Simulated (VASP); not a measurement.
Bi: single point with LDA

Bi:

```
CELL_PARAMETERS angstrom
14.00000 0.00000 0.00000
0.00000 14.40000 0.00000
0.00000 0.00000 14.80000
ATOMIC_POSITIONS crystal
Bi 0.50000 0.50000 0.50000
```

```
Program                : VASP 6.6.1
Task                   : single point
Functional             : LDA
Potentials or basis    : VASP PAW LDA potentials, release 64 (Bi_d)
Cutoff                 : 400 eV
k mesh                 : 1 × 1 × 1
Occupations            : fermi-dirac, width 0.01 eV
Spin                   : collinear spin
Starting moments       : [5.0] μB
Dipole correction      : no
Further INCAR settings : ALGO = Normal; EDIFF = 1e-06; NBANDS = 18; ISYM = 0
```

```json
{"Pressure": "0.0 GPa", "Band gap on the k mesh": "1.44 eV", "Net moment": "3.00 μB per cell", "Site moments": "Bi +1.28 μB", "Valence electrons inside the program's atomic spheres": "Bi 12.70"}
```

Levels at points of the mesh, in eV from the valence-band top:
Spin up:
| k point | band 5 | band 6 | band 7 | band 8 | band 9 | band 10 | band 11 | band 12 | band 13 | band 14 |
| --- | --- | --- | --- | --- | --- | --- | --- | --- | --- | --- |
| (0.00, 0.00, 0.00) | -21.95 | -9.84 | 0.00 | 0.00 | 0.00 | 4.49 | 5.44 | 5.64 | 5.67 | 5.68 |
Spin down:
| k point | band 4 | band 5 | band 6 | band 7 | band 8 | band 9 |
| --- | --- | --- | --- | --- | --- | --- |
| (0.00, 0.00, 0.00) | -21.64 | -21.64 | -8.59 | 1.44 | 1.44 | 1.44 |

Wall time 3.4 min on 1 thread of Intel Xeon 8481C (shared host), peak memory 1.1 GiB.

Caveat: spin-orbit coupling is left out, which moves the levels of the heavy elements.
